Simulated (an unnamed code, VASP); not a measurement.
**GaAs in VASP and in the unnamed code**

```xyz
2
Lattice="0.0000 2.9314 2.9314 2.9314 0.0000 2.9314 2.9314 2.9314 0.0000" Properties=species:S:1:pos:R:3 pbc="T T T"
Ga    0.0000    0.0000    0.0000
As    1.4657    1.4657    1.4657
```

Change from the starting cell: hydrostatic strain +3.5%.

Alike in both runs: task single point; functional r2SCAN; k mesh 8 × 8 × 8; occupations fermi-dirac, width 0.02 eV; no spin polarisation.

|  | VASP | unnamed code |
| --- | --- | --- |
| version | VASP 6.6.1 | unnamed code |
| potentials or method | VASP PAW PBE potentials, release 64 (Ga_d, As_d) | plane waves, PAW |
| plane-wave cutoff (eV) | 560 | 500 |
| valence electrons in the cell | 28 | 28 |

```csv
,VASP,unnamed code,unnamed code less VASP
pressure (GPa),-5.8,-5.8,-0.03
```

VASP's potentials were made for PBE, not for r2SCAN.

Cost of the runs:

- unnamed code: 2.6 s of wall time on 4 threads of an Arm Neoverse V1, started by `dft run input.yaml --threads 4 --pin off --max-ram 5529MiB --backend cpu --events-out ev --progress --plain --runs-dir out`.

Each run was timed once on a host shared with other jobs, which can slow it. A time includes anything else that the run computed. The unnamed code was a development build. These times show the scale of the cost.
